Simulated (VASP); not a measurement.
# GaN (Imm2) in VASP: notebook

Runs on GaN. Level: PBE. Tasks: single point.

Program: VASP 6.6.1. These are calculated values, not measurements. Logs are shortened: lines on timing, memory, paths and dates and some standing lists are left out, and cuts for length are marked.

### Step 1. The cell of the first run

Symmetry: Imm2, No. 44, orthorhombic system. The conventional cell has a = 3.187 Å, b = 3.187 Å, c = 4.507 Å, α = 90.00°, β = 90.00°, γ = 90.00°. Within 2.5 Å of Ga (site symmetry mm2) lie 4 N at 1.87 to 2.04 Å. Within 2.5 Å of N (site symmetry mm2) lie 4 Ga at 1.87 to 2.04 Å.

### Step 2. Single point, PBE (atom 1 (Ga) moved by (+0.000, -0.150) A along [1 1 0] and z)

The input, INCAR:

```
PREC = Accurate
ENCUT = 520
EDIFF = 1E-6
ISMEAR = 0
SIGMA = 0.05
LREAL = F
LASPH = T
NELM = 80
ALGO = Normal
ISIF = 2
LWAVE = F
LCHARG = F
GGA = PE
NBANDS = 16
```

The input, KPOINTS:

```
Automatic mesh
0
Gamma
  10 10 10
```

The input, POSCAR:

```
GaN
1.0
    0.0000000000      2.2535006075      2.2535006075
    2.2535006075      0.0000000000      2.2535006075
    2.2535006075      2.2535006075      0.0000000000
Ga N
1 1
Direct
   -0.0332815530     -0.0332815530      0.0332815530
    0.7500000000      0.7500000000      0.7500000000
```

Potentials or basis: VASP PAW PBE potentials, release 64 (Ga_d, N).

The run is started by

```bash
cat potpaw_PBE.64/Ga_d/POTCAR potpaw_PBE.64/N/POTCAR > POTCAR
mpirun -np 1 vasp_std > vasp.out
```

OUTCAR:

```text
PREC = Accurate
   ENCUT = 520
   EDIFF = 1E-6
   ISMEAR = 0
   LREAL = F
   LASPH = T
   NELM = 80
   ISIF = 2
   GGA = PE

 ion  position               nearest neighbor table
   1  0.967  0.967  0.033-   2 1.87   2 1.87   2 2.04   2 2.04
   2  0.750  0.750  0.750-   1 1.87   1 1.87   1 2.04   1 2.04

  LATTYP: Found a face centered cubic cell.
 ALAT       =     4.5070012150

  Lattice vectors:

 A1 = (   0.0000000000,   2.2535006075,   2.2535006075)
 A2 = (   2.2535006075,   0.0000000000,   2.2535006075)
 A3 = (   2.2535006075,   2.2535006075,   0.0000000000)

Analysis of symmetry for initial positions (statically):
=====================================================================
 Subroutine PRICEL returns:
 Original cell was already a primitive cell.

 Routine SETGRP: Setting up the symmetry group for a
 face centered cubic supercell.

 Subroutine GETGRP returns: Found  4 space group operations
 (whereof  4 operations were pure point group operations)
 out of a pool of 48 trial point group operations.

The static configuration has the point symmetry C_2v.

Analysis of symmetry for dynamics (positions and initial velocities):
=====================================================================
 Subroutine PRICEL returns:
 Original cell was already a primitive cell.

 Routine SETGRP: Setting up the symmetry group for a
 face centered cubic supercell.

 Subroutine GETGRP returns: Found  4 space group operations
 (whereof  4 operations were pure point group operations)
 out of a pool of 48 trial point group operations.

The dynamic configuration has the point symmetry C_2v.

 Subroutine INISYM returns: Found  4 space group operations
 (whereof  4 operations are pure point group operations),
 and found     1 'primitive' translations

----------------------------------------------------------------------------------------

                                     Primitive cell

  volume of cell :      22.8877

  direct lattice vectors                    reciprocal lattice vectors
     0.000000000  2.253500607  2.253500607    -0.221877020  0.221877020  0.221877020
     2.253500607  0.000000000  2.253500607     0.221877020 -0.221877020  0.221877020
     2.253500607  2.253500607  0.000000000     0.221877020  0.221877020 -0.221877020

  length of vectors
     3.186931122  3.186931122  3.186931122     0.384302272  0.384302272  0.384302272

  position of ions in fractional coordinates (direct lattice)
     0.966718447  0.966718447  0.033281553
     0.750000000  0.750000000  0.750000000

  ion indices of the primitive-cell ions
   primitive index   ion index
                 1           1
                 2           2

----------------------------------------------------------------------------------------

 KPOINTS: Automatic mesh

Automatic generation of k-mesh.
 Grid dimensions read from file:
 generate k-points for:   10   10   10

 Generating k-lattice:

  Cartesian coordinates                     Fractional coordinates (reciprocal lattice)
    -0.022187702  0.022187702  0.022187702     0.100000000  0.000000000  0.000000000
     0.022187702 -0.022187702  0.022187702     0.000000000  0.100000000  0.000000000
     0.022187702  0.022187702 -0.022187702     0.000000000  0.000000000  0.100000000

  Length of vectors
     0.038430227  0.038430227  0.038430227

  Shift w.r.t. Gamma in fractional coordinates (k-lattice)
     0.000000000  0.000000000  0.000000000

 Subroutine IBZKPT returns following result:
 ===========================================

 Found    171 irreducible k-points:

 Following reciprocal coordinates:
            Coordinates               Weight
  0.000000  0.000000  0.000000      1.000000
  0.100000  0.000000  0.000000      4.000000
  0.000000  0.000000  0.100000      4.000000
  0.200000  0.000000  0.000000      4.000000
  0.000000  0.000000  0.200000      4.000000
  0.300000  0.000000  0.000000      4.000000
[... 16 lines left out ...]
  0.000000  0.400000  0.100000      8.000000
  0.100000  0.000000  0.400000      8.000000
 [... further k-points ...]
   k-points           NKPTS =    171   k-points in BZ     NKDIM =    171   number of bands    NBANDS=     16
   number of dos      NEDOS =    301   number of ions     NIONS =      2
   total plane-waves  NPLWV =  13824
   dimension x,y,z NGX =    24 NGY =   24 NGZ =   24
   dimension x,y,z NGXF=    48 NGYF=   48 NGZF=   48
   ions per type =               1   1
   NGX,Y,Z   is equivalent  to a cutoff of  12.52, 12.52, 12.52 a.u.
   NGXF,Y,Z  is equivalent  to a cutoff of  25.04, 25.04, 25.04 a.u.
 SYSTEM =  unknown system
   PREC   = accura    normal or accurate (medium, high low for compatibility)
   ISTART =      0    job   : 0-new  1-cont  2-samecut
   ICHARG =      2    charge: 1-file 2-atom 10-const
   ISPIN  =      1    spin polarized calculation?
   LNONCOLLINEAR =      F non collinear calculations
   LSORBIT =      F    spin-orbit coupling
   LASPH  =      T    aspherical Exc in radial PAW
   ENCUT  =  520.0 eV  38.22 Ry    6.18 a.u.   5.93  5.93  5.93*2*pi/ulx,y,z
   NELM   =     80;   NELMIN=  2; NELMDL= -5     # of ELM steps
   EDIFF  = 0.1E-05   stopping-criterion for ELM
   LREAL  =      F    real-space projection
   EDIFFG = 0.1E-04   stopping-criterion for IOM
   NSW    =      0    number of steps for IOM
   IBRION =     -1    ionic relax: 0-MD 1-quasi-New 2-CG
   NFREE  =      0    steps in history (QN), initial steepest desc. (CG)
   ISIF   =      2    stress and relaxation
   ISYM   =      2    0-nonsym 1-usesym 2-fastsym
   POTIM  = 0.5000    time-step for ionic-motion
   TEBEG  =    0.0;   TEEND  =   0.0 temperature during run
   PSTRESS=    0.0 pullay stress
   NELECT =      18.0000    total number of electrons
   NUPDOWN=      -1.0000    fix difference up-down
   EMIN   =  10.00;   EMAX   =-10.00  energy-range for DOS
   EFERMI =   0.00;   METHOD = LEGACY
   ISMEAR =     0;   SIGMA  =   0.05  broadening in eV -4-tet -1-fermi 0-gaus
   EFERMI_NEDOS =   21; number of points for ismear=-14 and -15
   IALGO  =     38    algorithm
   IMIX   =      4    mixing-type and parameters
     AMIX     =   0.40;   BMIX     =  1.00
     AMIX_MAG =   1.60;   BMIX_MAG =  1.00
  volume/ion in A,a.u.               =      11.44        77.23
  Fermi-wavevector in a.u.,A,eV,Ry     =   1.511117  2.855596 31.068543  2.283473
  Thomas-Fermi vector in A             =   2.621216
   LORBIT       =      0    0 simple, 1 ext, 2 COOP (PROOUT), +10 PAW based schemes
   GGA     = PE    functional components
   LHFCALC =     F    Hartree Fock is set to
   AEXX    =    0.0000 exact exchange contribution
   IVDW    =     0    specifies the selected vdW correction
   LEPSILON=     F    determine dielectric tensor
   LRPA    =     F    only Hartree local field effects (RPA)
 non-spin polarized calculation
 Gauss-broadening in eV      SIGMA  =   0.05
  energy-cutoff  :      520.00
  volume of cell :       22.89
 maximum number of plane-waves:       636
   NGX = 11   NGY = 11   NGZ = 11

 number of electron      18.0000000 magnetization

 Free energy of the ion-electron system (eV)
  ---------------------------------------------------
  ext. energy  EPLUGINS =         0.00000000
  ---------------------------------------------------
  free energy    TOTEN  =       -12.00743072 eV

  energy without entropy =      -12.00743072  energy(sigma->0) =      -12.00743072

 E-fermi :   5.7636     XC(G=0): -11.6665

 val. band max:        5.5033974594   @ k =   0.0000   0.0000   0.0000
 cond. band min:       7.0131624916   @ k =   0.0000   0.0000   0.0000
 fundamental gap:      1.5097650322
 Fermi energy:         5.7635642262

 k-point     1 :       0.0000    0.0000    0.0000
  band No.  band energies     occupation
      1     -10.7326      2.00000
      2      -8.2486      2.00000
      3      -8.1575      2.00000
      4      -8.1418      2.00000
      5      -7.8903      2.00000
      6      -7.8755      2.00000
[... 8 lines left out ...]
     15      23.7406      0.00000
     16      24.1786      0.00000

 k-point     2 :       0.1000    0.0000    0.0000
  band No.  band energies     occupation
      1     -10.6303      2.00000
      2      -8.2348      2.00000
      3      -8.1651      2.00000
      4      -8.0795      2.00000
      5      -7.8917      2.00000
      6      -7.8765      2.00000
[... 8 lines left out ...]
     15      22.9422      0.00000
     16      22.9936      0.00000

 k-point     3 :       0.0000    0.0000    0.1000
  band No.  band energies     occupation
      1     -10.6178      2.00000
      2      -8.2356      2.00000
      3      -8.1447      2.00000
      4      -8.1013      2.00000
      5      -7.8907      2.00000
      6      -7.8777      2.00000
[... 8 lines left out ...]
     15      22.6911      0.00000
     16      22.9450      0.00000

 k-point     4 :       0.2000    0.0000    0.0000
  band No.  band energies     occupation
      1     -10.3734      2.00000
      2      -8.2016      2.00000
      3      -8.1509      2.00000
      4      -7.8992      2.00000
      5      -7.8884      2.00000
      6      -7.8753      2.00000
[... 8 lines left out ...]
     15      22.1530      0.00000
     16      22.3335      0.00000
[... 324 lines left out ...]
 k-point    22 :       0.4000    0.1000    0.0000
  band No.  band energies     occupation
      1      -9.9309      2.00000
      2      -8.1319      2.00000
      3      -8.1123      2.00000
      4      -7.8981      2.00000
      5      -7.8379      2.00000
      6      -7.0477      2.00000
[... 8 lines left out ...]
     15      23.3493      0.00000
     16      24.8749      0.00000

 k-point    23 :       0.0000    0.4000    0.1000
  band No.  band energies     occupation
      1      -9.9203      2.00000
      2      -8.1549      2.00000
      3      -8.1078      2.00000
      4      -7.8993      2.00000
      5      -7.8472      2.00000
      6      -7.0451      2.00000
[... 8 lines left out ...]
     15      22.8460      0.00000
     16      25.3117      0.00000

 k-point    24 :       0.1000    0.0000    0.4000
  band No.  band energies     occupation
      1      -9.8280      2.00000
      2      -8.1004      2.00000
      3      -8.0820      2.00000
      4      -7.8825      2.00000
      5      -7.8337      2.00000
      6      -7.0939      2.00000
[... 8 lines left out ...]
     15      23.2360      0.00000
     16      24.4689      0.00000

 [... further k-points ...]

------------------------ aborting loop because EDIFF is reached ----------------------------------------

  FORCE on cell =-STRESS in cart. coord.  units (eV):
  Direction    XX          YY          ZZ          XY          YZ          ZX
  --------------------------------------------------------------------------------------
  -------------------------------------------------------------------------------------
  Total        1.1784540      1.1784540      0.7476961      1.2896755      0.0000000      0.0000000
  in kB       82.4935894     82.4935894     52.3398699     90.2792632      0.0000000      0.0000000
  external PRESSURE =      72.4423496 kB  Pullay stress =       0.0000000 kB

 VOLUME and BASIS-vectors are now :
 -----------------------------------------------------------------------------
  energy-cutoff  :      520.00
  volume of cell :       22.89
      direct lattice vectors                 reciprocal lattice vectors
     0.000000000  2.253500607  2.253500607    -0.221877020  0.221877020  0.221877020
     2.253500607  0.000000000  2.253500607     0.221877020 -0.221877020  0.221877020
     2.253500607  2.253500607  0.000000000     0.221877020  0.221877020 -0.221877020

 POSITION                                       TOTAL-FORCE (eV/Angst)
 -----------------------------------------------------------------------------------
      2.25350      2.25350      4.35700         0.000000      0.000000      1.784223
      3.38025      3.38025      3.38025         0.000000      0.000000     -1.784223
 -----------------------------------------------------------------------------------
    total drift:                                0.000004      0.000004      0.000044

  FREE ENERGIE OF THE ION-ELECTRON SYSTEM (eV)
  ---------------------------------------------------
  free  energy   TOTEN  =       -12.0074307239 eV

  energy  without entropy=      -12.0074307239  energy(sigma->0) =      -12.00743072
```

It took 56 s on 1 thread of AMD EPYC 7R13 (Zen 3), shared host; peak memory 0.15 GiB.

What came out:

- Free energy: -12.0074 eV
- Pressure: 7.2 GPa
- Largest force: 1.784 eV/Å
- Band gap on the k mesh: 1.51 eV, direct

Forces in eV/Å, atoms in the order of the input:
```
Ga   0.000  0.000  1.784
N    0.000  0.000 -1.784
```

Caveat: the cell differs from its parent crystal (atom 1 (Ga) moved by (+0.000, -0.150) A along [1 1 0] and z); forces of over 1 eV/Å act on the atoms, so gaps and moduli don't describe the material at rest.

### Step 3. Single point, PBE (atom 1 (Ga) moved by (+0.000, -0.300) A along [1 1 0] and z)

The input, INCAR:

```
  PREC = Accurate
  ENCUT = 520
  EDIFF = 1E-6
  ISMEAR = 0
  SIGMA = 0.05
  LREAL = False
  LASPH = True
  NELM = 60
  ALGO = Normal
  ISIF = 2
  LWAVE = False
  LCHARG = False
  GGA = PE
  NBANDS = 16
```

The input, KPOINTS:

```
regular mesh
0
Gamma
  10 10 10
```

Changes to POSCAR since step 2:

```diff
@@ -8,3 +8,3 @@
 Direct
-   -0.0332815530     -0.0332815530      0.0332815530
+   -0.0665631061     -0.0665631061      0.0665631061
     0.7500000000      0.7500000000      0.7500000000
```

Potentials or basis: VASP PAW PBE potentials, release 64 (Ga_d, N).

The run is started by

```bash
cat potpaw_PBE.64/Ga_d/POTCAR potpaw_PBE.64/N/POTCAR > POTCAR
mpirun -np 1 vasp_std > vasp.out
```

Wall time 72 s (1 thread of Intel Xeon 8259CL, shared host); peak memory 0.18 GiB.

It converged, with:

```
Free energy            : -11.6236 eV
Pressure               : 13.3 GPa
Largest force          : 3.258 eV/Å
Band gap on the k mesh : 1.46 eV, direct
```

Forces on the atoms (eV/Å):
```
Ga   0.000  0.000  3.258
N    0.000  0.000 -3.258
```

Stress tensor (GPa, compression positive):
```
17.22 18.71  0.00
18.71 17.22  0.00
 0.00  0.00  5.48
```

Levels at points of the mesh, in eV from the valence-band top:
```csv
k point,band 6,band 7,band 8,band 9,band 10,band 11,band 12,band 13
"(0.00, 0.00, 0.00)",-13.56,-1.15,-0.08,0.00,1.46,10.01,10.02,10.91
"(0.50, 0.00, 0.00)",-12.13,-6.79,-2.05,-0.56,4.06,8.12,9.00,11.14
"(0.00, 0.00, 0.50)",-12.21,-7.86,-1.73,-0.67,4.49,8.36,9.13,11.77
"(0.50, 0.50, 0.00)",-11.59,-6.21,-3.50,-2.66,2.94,6.53,11.16,13.02
"(0.00, 0.50, 0.50)",-11.89,-6.64,-2.81,-2.70,2.79,5.91,11.18,13.90
```

Caveat: the cell differs from its parent crystal (atom 1 (Ga) moved by (+0.000, -0.300) A along [1 1 0] and z); forces of over 1 eV/Å act on the atoms, so gaps and moduli don't describe the material at rest.
